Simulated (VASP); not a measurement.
# Ti2WN3 (R32) in VASP: notebook

Runs on Ti2WN3. Level: PBE. Tasks: single point.

Everything below comes from runs of VASP 6.6.1. Logs are shortened: lines on timing, memory, paths and dates and some standing lists are left out, and cuts for length are marked.

## 1. The cell of the first run

Symmetry: R32, No. 155, trigonal system. Conventional cell: a = 4.972 Å, b = 4.972 Å, c = 8.278 Å, α = 90.00°, β = 90.00°, γ = 120.00°. Ti (site symmetry 3) has 6 N at 2.16 Å and 4 Ti at 2.74 to 2.87 Å and 4 W at 2.77 to 2.87 Å within 2.9 Å. Within 2.9 Å of W (site symmetry 32) lie 6 N at 2.15 Å and 8 Ti at 2.77 to 2.87 Å. N (site symmetry 2) has 2 W at 2.15 Å and 4 Ti at 2.16 Å and 8 N at 2.76 to 2.89 Å within 2.9 Å.

## 2. Single point, PBE, collinear spin

The input, INCAR:

```
  ALGO = Normal
  EDIFF = 1E-6
  ENCUT = 600
  GGA = PE
  GGA_COMPAT = F
  ISIF = 2
  ISMEAR = 0
  ISPIN = 2
  LASPH = T
  LCHARG = F
  LMAXMIX = 4
  LORBIT = 11
  LREAL = F
  LWAVE = F
  MAGMOM = 1 1 0 0 0 0
  NBANDS = 40
  NELM = 200
  PREC = Accurate
  SIGMA = 0.1
```

The input, KPOINTS:

```
k-points
0
Gamma
  6 6 6
```

The input, POSCAR:

```
Ti2WN3
1.0
    2.4858230318      1.4351905981      2.7594793820
   -2.4858230318      1.4351905981      2.7594793820
    0.0000000000     -2.8703811916      2.7594793844
Ti W N
2 1 3
Direct
    0.3344433592      0.3344433592      0.3344433592
    0.6655566408      0.6655566408      0.6655566408
    0.0000000000      0.0000000000      0.0000000000
    0.8359460068      0.1640539932      0.5000000000
    0.1640539932      0.5000000000      0.8359460068
    0.5000000000      0.8359460068      0.1640539932
```

Potentials or basis: VASP PAW PBE potentials, release 64 (Ti_sv, W_sv, N).

Launch:

```sh
$ cat potpaw_PBE.64/Ti_sv/POTCAR potpaw_PBE.64/W_sv/POTCAR potpaw_PBE.64/N/POTCAR > POTCAR
$ mpirun -np 1 vasp_std > vasp.out
```

OUTCAR:

```text
EDIFF = 1E-6
   ENCUT = 600
   GGA = PE
   ISIF = 2
   ISMEAR = 0
   ISPIN = 2
   LASPH = T
   LORBIT = 11
   LREAL = F
   NELM = 200
   PREC = Accurate

 ion  position               nearest neighbor table
   1  0.334  0.334  0.334-   4 2.16   6 2.16   5 2.16   6 2.16   4 2.16   5 2.16   2 2.74   3 2.77
                             3 2.87   3 2.87   3 2.87   2 2.87   2 2.87   2 2.87
   2  0.666  0.666  0.666-   4 2.16   5 2.16   6 2.16   5 2.16   4 2.16   6 2.16   1 2.74   3 2.77
                             3 2.87   3 2.87   3 2.87   1 2.87   1 2.87   1 2.87
   3  0.000  0.000  0.000-   5 2.15   6 2.15   5 2.15   6 2.15   4 2.15   4 2.15   1 2.77   2 2.77
                             1 2.87   2 2.87   1 2.87   2 2.87   1 2.87   2 2.87
   4  0.836  0.164  0.500-   3 2.15   3 2.15   1 2.16   2 2.16   2 2.16   1 2.16
   5  0.164  0.500  0.836-   3 2.15   3 2.15   2 2.16   1 2.16   2 2.16   1 2.16
   6  0.500  0.836  0.164-   3 2.15   3 2.15   1 2.16   2 2.16   1 2.16   2 2.16

  LATTYP: Found a trigonal (rhomboedric) cell.
 ALAT       =     3.9816849019
 COS(alpha) =     0.2204631783

  Lattice vectors:

 A1 = (   2.4858230318,   1.4351905981,   2.7594793820)
 A2 = (  -2.4858230318,   1.4351905981,   2.7594793820)
 A3 = (   0.0000000000,  -2.8703811916,   2.7594793844)

Analysis of symmetry for initial positions (statically):
=====================================================================
 Subroutine PRICEL returns:
 Original cell was already a primitive cell.

 Routine SETGRP: Setting up the symmetry group for a
 trigonal (rhombohedral) supercell.

 Subroutine GETGRP returns: Found  6 space group operations
 (whereof  6 operations were pure point group operations)
 out of a pool of 12 trial point group operations.

The static configuration has the point symmetry D_3 .

Analysis of symmetry for dynamics (positions and initial velocities):
=====================================================================
 Subroutine PRICEL returns:
 Original cell was already a primitive cell.

 Routine SETGRP: Setting up the symmetry group for a
 trigonal (rhombohedral) supercell.

 Subroutine GETGRP returns: Found  6 space group operations
 (whereof  6 operations were pure point group operations)
 out of a pool of 12 trial point group operations.

The dynamic configuration has the point symmetry D_3 .

Analysis of structural, dynamic, and magnetic symmetry:
=====================================================================
 Subroutine PRICEL returns:
 Original cell was already a primitive cell.

 Routine SETGRP: Setting up the symmetry group for a
 trigonal (rhombohedral) supercell.

 Subroutine GETGRP returns: Found  6 space group operations
 (whereof  6 operations were pure point group operations)
 out of a pool of 12 trial point group operations.

The overall configuration has the point symmetry D_3 .

 Subroutine INISYM returns: Found  6 space group operations
 (whereof  6 operations are pure point group operations),
 and found     1 'primitive' translations

----------------------------------------------------------------------------------------

                                     Primitive cell

  volume of cell :      59.0688

  direct lattice vectors                    reciprocal lattice vectors
     2.485823032  1.435190598  2.759479382     0.201140626  0.116128594  0.120795732
    -2.485823032  1.435190598  2.759479382    -0.201140626  0.116128594  0.120795732
     0.000000000 -2.870381192  2.759479384     0.000000000 -0.232257189  0.120795733

  length of vectors
     3.981684902  3.981684902  3.981684902     0.261791923  0.261791923  0.261791923

  position of ions in fractional coordinates (direct lattice)
     0.334443359  0.334443359  0.334443359
     0.665556641  0.665556641  0.665556641
     0.000000000  0.000000000  0.000000000
     0.835946007  0.164053993  0.500000000
     0.164053993  0.500000000  0.835946007
     0.500000000  0.835946007  0.164053993

  ion indices of the primitive-cell ions
   primitive index   ion index
                 1           1
                 2           2
                 3           3
                 4           4
                 5           5
                 6           6

[... 52 lines left out ...]
 [... further k-points ...]
   k-points           NKPTS =     32   k-points in BZ     NKDIM =     32   number of bands    NBANDS=     40
   number of dos      NEDOS =    301   number of ions     NIONS =      6
   total plane-waves  NPLWV =  32768
   dimension x,y,z NGX =    32 NGY =   32 NGZ =   32
   dimension x,y,z NGXF=    64 NGYF=   64 NGZF=   64
   ions per type =               2   1   3
   NGX,Y,Z   is equivalent  to a cutoff of  13.36, 13.36, 13.36 a.u.
   NGXF,Y,Z  is equivalent  to a cutoff of  26.72, 26.72, 26.72 a.u.
 SYSTEM =  unknown system
   PREC   = accura    normal or accurate (medium, high low for compatibility)
   ISTART =      0    job   : 0-new  1-cont  2-samecut
   ICHARG =      2    charge: 1-file 2-atom 10-const
   ISPIN  =      2    spin polarized calculation?
   LNONCOLLINEAR =      F non collinear calculations
   LSORBIT =      F    spin-orbit coupling
   LASPH  =      T    aspherical Exc in radial PAW
   ENCUT  =  600.0 eV  44.10 Ry    6.64 a.u.   7.95  7.95  7.95*2*pi/ulx,y,z
   NELM   =    200;   NELMIN=  2; NELMDL= -5     # of ELM steps
   EDIFF  = 0.1E-05   stopping-criterion for ELM
   LREAL  =      F    real-space projection
   EDIFFG = 0.1E-04   stopping-criterion for IOM
   NSW    =      0    number of steps for IOM
   IBRION =     -1    ionic relax: 0-MD 1-quasi-New 2-CG
   NFREE  =      0    steps in history (QN), initial steepest desc. (CG)
   ISIF   =      2    stress and relaxation
   ISYM   =      2    0-nonsym 1-usesym 2-fastsym
   POTIM  = 0.5000    time-step for ionic-motion
   TEBEG  =    0.0;   TEEND  =   0.0 temperature during run
   PSTRESS=    0.0 pullay stress
   NELECT =      53.0000    total number of electrons
   NUPDOWN=      -1.0000    fix difference up-down
   EMIN   =  10.00;   EMAX   =-10.00  energy-range for DOS
   EFERMI =   0.00;   METHOD = LEGACY
   ISMEAR =     0;   SIGMA  =   0.10  broadening in eV -4-tet -1-fermi 0-gaus
   EFERMI_NEDOS =   21; number of points for ismear=-14 and -15
   IALGO  =     38    algorithm
   IMIX   =      4    mixing-type and parameters
     AMIX     =   0.40;   BMIX     =  1.00
     AMIX_MAG =   1.60;   BMIX_MAG =  1.00
  volume/ion in A,a.u.               =       9.84        66.44
  Fermi-wavevector in a.u.,A,eV,Ry     =   1.578995  2.983868 33.922384  2.493225
  Thomas-Fermi vector in A             =   2.679441
   LORBIT       =     11    0 simple, 1 ext, 2 COOP (PROOUT), +10 PAW based schemes
   GGA     = PE    functional components
   LHFCALC =     F    Hartree Fock is set to
   AEXX    =    0.0000 exact exchange contribution
   IVDW    =     0    specifies the selected vdW correction
   LEPSILON=     F    determine dielectric tensor
   LRPA    =     F    only Hartree local field effects (RPA)
 spin polarized calculation
 Gauss-broadening in eV      SIGMA  =   0.10
  energy-cutoff  :      600.00
  volume of cell :       59.07
 maximum number of plane-waves:      1992
   NGX = 15   NGY = 15   NGZ = 15

 number of electron      52.9999995 magnetization       0.0071621

 number of electron      52.9999995 magnetization      -0.0003311

 Free energy of the ion-electron system (eV)
  ---------------------------------------------------
  ext. energy  EPLUGINS =         0.00000000
  ---------------------------------------------------
  free energy    TOTEN  =       -60.63996010 eV

  energy without entropy =      -60.61866802  energy(sigma->0) =      -60.62931406

 E-fermi :  10.6257     XC(G=0): -13.2836

 val. band max:       10.5998887130   @ k =   0.3333   0.1667   0.0000
 cond. band min:      10.6349825835   @ k =   0.3333   0.1667   0.1667
 fundamental gap:      0.0350938705
 Fermi energy:        10.6256552961

 spin component 1

 k-point     1 :       0.0000    0.0000    0.0000
  band No.  band energies     occupation
      1     -63.7253      1.00000
      2     -46.0177      1.00000
      3     -45.8975      1.00000
      4     -28.0686      1.00000
      5     -27.9566      1.00000
      6     -27.9566      1.00000
[... 973 lines left out ...]
     37      15.5476      0.00000
     38      15.9014      0.00000

 [... further k-points ...]

 spin component 2

 k-point     1 :       0.0000    0.0000    0.0000
  band No.  band energies     occupation
      1     -63.7254      1.00000
      2     -46.0177      1.00000
      3     -45.8974      1.00000
      4     -28.0686      1.00000
      5     -27.9566      1.00000
      6     -27.9566      1.00000
[... 973 lines left out ...]
     37      15.5476      0.00000
     38      15.9014      0.00000

 [... further k-points ...]

 [bands above 38 left out]

------------------------ aborting loop because EDIFF is reached ----------------------------------------

  FORCE on cell =-STRESS in cart. coord.  units (eV):
  Direction    XX          YY          ZZ          XY          YZ          ZX
  --------------------------------------------------------------------------------------
  -------------------------------------------------------------------------------------
  Total        0.3324045      0.3324045      0.2592490      0.0000000     -0.0000000      0.0000000
  in kB        9.0161126      9.0161126      7.0318480      0.0000000     -0.0000000      0.0000000
  external PRESSURE =       8.3546911 kB  Pullay stress =       0.0000000 kB

 VOLUME and BASIS-vectors are now :
 -----------------------------------------------------------------------------
  energy-cutoff  :      600.00
  volume of cell :       59.07
      direct lattice vectors                 reciprocal lattice vectors
     2.485823032  1.435190598  2.759479382     0.201140626  0.116128594  0.120795732
    -2.485823032  1.435190598  2.759479382    -0.201140626  0.116128594  0.120795732
     0.000000000 -2.870381192  2.759479384     0.000000000 -0.232257189  0.120795733

 POSITION                                       TOTAL-FORCE (eV/Angst)
 -----------------------------------------------------------------------------------
      0.00000      0.00000      2.76867        -0.000000      0.000000      0.008334
      0.00000      0.00000      5.50977        -0.000000     -0.000000     -0.008334
      0.00000      0.00000      0.00000        -0.000000      0.000000     -0.000000
      1.67020      0.00000      4.13922        -0.019268      0.000000     -0.000000
     -0.83510     -1.44644      4.13922         0.009634      0.016687     -0.000000
     -0.83510      1.44644      4.13922         0.009634     -0.016687      0.000000
 -----------------------------------------------------------------------------------
    total drift:                                0.000000     -0.000000     -0.000000

  FREE ENERGIE OF THE ION-ELECTRON SYSTEM (eV)
  ---------------------------------------------------
  free  energy   TOTEN  =       -60.6399600969 eV

  energy  without entropy=      -60.6186680175  energy(sigma->0) =      -60.62931406

 total charge

# of ion       s       p       d       tot
------------------------------------------
    1        2.190   6.222   2.023  10.435
    2        2.190   6.222   2.023  10.435
    3        2.335   6.372   3.364  12.071
    4        1.237   2.485   0.000   3.722
    5        1.237   2.485   0.000   3.722
    6        1.237   2.485   0.000   3.722
--------------------------------------------------
tot         10.428  26.270   7.410  44.108

 magnetization (x)

# of ion       s       p       d       tot
------------------------------------------
    1        0.000  -0.000  -0.000  -0.000
    2        0.000  -0.000  -0.000  -0.000
    3       -0.000  -0.000  -0.000  -0.000
    4        0.000  -0.000   0.000  -0.000
    5        0.000  -0.000   0.000  -0.000
    6        0.000  -0.000   0.000  -0.000
--------------------------------------------------
tot          0.000  -0.000  -0.000  -0.000
```

It took 5.8 min on 1 thread of Oxide Virtual Turin-like, shared host; peak memory 0.25 GiB.

What came out:

```yaml
Free_energy: -60.6400 eV
Pressure: 0.8 GPa
Largest_force: 0.019 eV/Å
Net_moment: 0.00 μB per cell
Valence_electrons_inside_the_program's_atomic_spheres: Ti 10.44; W 12.07; N 3.72
```

Forces on the atoms (eV/Å):
```
Ti   0.000  0.000  0.008
Ti   0.000  0.000 -0.008
W    0.000  0.000  0.000
N   -0.019  0.000  0.000
N    0.010  0.017  0.000
N    0.010 -0.017  0.000
```

Levels at points of the mesh, in eV from the Fermi level:
Spin up:
| k point | band 23 | band 24 | band 25 | band 26 | band 27 | band 28 | band 29 | band 30 |
| --- | --- | --- | --- | --- | --- | --- | --- | --- |
| (0.00, 0.00, 0.00) | -3.41 | -2.62 | -1.61 | 0.24 | 0.24 | 3.24 | 3.24 | 3.34 |
| (0.50, 0.00, 0.00) | -3.16 | -2.98 | -1.19 | -0.50 | 0.41 | 1.71 | 1.88 | 3.20 |
| (0.50, 0.50, 0.00) | -3.13 | -2.14 | -2.12 | -0.62 | -0.38 | 2.08 | 2.23 | 2.72 |
| (0.50, 0.50, 0.50) | -2.45 | -2.45 | -0.08 | -0.08 | 0.79 | 0.79 | 2.27 | 2.39 |
Spin down:
| k point | band 24 | band 25 | band 26 | band 27 | band 28 | band 29 |
| --- | --- | --- | --- | --- | --- | --- |
| (0.00, 0.00, 0.00) | -2.62 | -1.61 | 0.24 | 0.24 | 3.24 | 3.24 |
| (0.50, 0.00, 0.00) | -2.98 | -1.19 | -0.50 | 0.41 | 1.71 | 1.88 |
| (0.50, 0.50, 0.00) | -2.14 | -2.12 | -0.62 | -0.38 | 2.08 | 2.23 |
| (0.50, 0.50, 0.50) | -2.45 | -0.08 | -0.08 | 0.79 | 0.79 | 2.27 |

Caveat: spin-orbit coupling is left out, which moves the levels of the heavy elements.

(Continued in part 2 of 2.)
